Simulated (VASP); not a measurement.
Input of a VASP 6.6.1 run:

Contents of INCAR:

```
ALGO = Fast
EDIFF = 1E-6
ENCUT = 520
GGA = PE
ISIF = 2
ISMEAR = 0
LASPH = True
LCHARG = True
LELF = True
LREAL = False
LVHAR = True
LWAVE = False
NBANDS = 11
NELM = 60
PREC = Accurate
SIGMA = 0.1
```

File KPOINTS:

```
k-points
0
Gamma
  16 16 16
```

POSCAR

```
Pd
1.0
   -0.0051345360      1.9959536250      2.0091983940
    2.0285307000     -0.0019254510      2.0059893090
    2.0324593980      1.9966732380     -0.0058541490
Pd
1
Direct
    0.0000000000      0.0000000000      0.0000000000
```

Potentials or basis: VASP PAW PBE potentials, release 64 (Pd).

Command:

```sh
$ cat potpaw_PBE.64/Pd/POTCAR > POTCAR
$ mpirun -np 1 vasp_std > vasp.out
```

(1) Predict the band gap on the k mesh.

(2) Estimate the pressure.

Results:

(1) zero (bands 5 and 6 overlap by 1.35 eV).

(2) -9.0 GPa.

Caveat: the cell differs from its parent crystal (the cell strained at random); the cell stands under tension.

The PBE single point behind this took 98 s on one MPI rank of Intel Xeon 6975P-C (Granite Rapids). The host was shared, so the time is rough.
